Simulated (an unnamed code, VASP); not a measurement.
**Ba5HfO2: VASP beside the unnamed code**

```
CELL_PARAMETERS angstrom
3.91889 0.00000 0.00000
-1.95945 3.39386 0.00000
0.00000 0.00000 19.99386
ATOMIC_POSITIONS crystal
Ba 0.00000 0.00000 0.50000
Ba 0.66667 0.33333 0.34383
Ba 0.33333 0.66667 0.65617
Ba 0.33333 0.66667 0.13622
Ba 0.66667 0.33333 0.86378
Hf 0.00000 0.00000 0.00000
O 0.66667 0.33333 0.58612
O 0.33333 0.66667 0.41388
```

Alike in both runs: functional PBE; k mesh 12 × 12 × 2; occupations gaussian, width 0.1 eV; no spin polarisation.

The unnamed code relaxed the structure, and its values are those at the end. VASP's run is a single point on that final structure, the one shown.

|  | VASP | unnamed code |
| --- | --- | --- |
| version | VASP 6.6.1 | unnamed code |
| potentials or method | VASP PAW PBE potentials, release 64 (Ba_sv, Hf_pv, O) | scalar-relativistic, plane waves, PAW |
| plane-wave cutoff (eV) | 520 | 420 |
| valence electrons in the cell | 72 | 88 |

|  | VASP | unnamed code | unnamed code less VASP |
| --- | --- | --- | --- |
| gap on the k mesh at the Fermi level (eV) | none | none | - |
| pressure (GPa) | 0.7 | 0.0 | -0.73 |
| rms of the force components (eV/Å) | 0.057 | 0.000 | -0.0569 |

A gap of «none» marks a metal or a gap that the smearing closes. With one functional, cell and mesh, what is left measures potentials, basis and numerics. VASP's potentials hold 72 valence electrons a cell and the unnamed code's 88, so a difference there can come from the potentials and not from the codes.

Neither program's run includes spin-orbit coupling.

Run times:

- unnamed code: 173 s of wall time on 1 thread of an Intel Xeon 6975P-C (Granite Rapids), started by `dft run input.yaml --threads 1 --pin off --max-ram 2560MiB --backend cpu --events-out ev --progress --plain --runs-dir out`.

Each run was timed once on a shared host, so it is rough. The unnamed code's time covers its whole relaxation, of 8 steps. The unnamed code was a development build. These times show the scale of the cost.
